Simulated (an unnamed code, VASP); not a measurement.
**Two plane-wave programs on C**

```
CELL_PARAMETERS angstrom
2.54776 0.00000 0.00000
-1.27388 2.20642 0.00000
0.00000 0.00000 7.83066
ATOMIC_POSITIONS crystal
C 0.00000 0.00000 0.09732
C 0.00000 0.00000 0.59732
C 0.00000 0.00000 0.40268
C 0.00000 0.00000 0.90268
C 0.33333 0.66667 0.15214
C 0.66667 0.33333 0.65214
C 0.33333 0.66667 0.34786
C 0.66667 0.33333 0.84786
```

Change from the starting cell: mode 21 frozen in at +0.036 Å, strain +e along z and -e/2 along x and y -0.0467.

Alike in both runs: task single point; functional LDA; k mesh 12 × 12 × 4; occupations gaussian, width 0.05 eV; no spin polarisation.

|  | VASP | unnamed code |
| --- | --- | --- |
| version | VASP 6.6.1 | unnamed code |
| potentials or method | VASP PAW LDA potentials, release 64 (C_h) | scalar-relativistic, plane waves, PAW |
| plane-wave cutoff (eV) | 1300 | 520 |
| valence electrons in the cell | 32 | 32 |

The unnamed code gave:

| Item | Value |
| --- | --- |
| gap on the k mesh at the Fermi level (eV) | 2.84 |
| least direct gap on the mesh (eV) | 4.28 |
| pressure (GPa) | 2.2 |
| traceless stress, the component that is largest in VASP (GPa) | 56.17 |
| rms of the force components (eV/Å) | 1.191 |

Task: Which values does VASP return?

Result: gap on the k mesh at the Fermi level (eV): 2.83; least direct gap on the mesh (eV): 4.27; pressure (GPa): 3.2; traceless stress, the component that is largest in VASP (GPa): 56.19; rms of the force components (eV/Å): 1.188.

The unnamed code warns that its potentials were made for another functional, while VASP's fit it. LDA's correlation is that of Perdew and Zunger in VASP and of Perdew and Wang (1992) in the unnamed code. Atom by atom the forces differ by 0.003 eV/Å (rms over components).

How long it took:

- unnamed code: 4.3 s of wall time on 2 threads of an Arm Neoverse N1, started by `dft run input.yaml --threads 2 --pin off --max-ram 4096MiB --backend cpu --events-out ev --progress --plain --runs-dir out`.

Each time is that of a single run on a shared host, so it is rough. A run may also have computed things that aren't shown. The unnamed code was a development build.
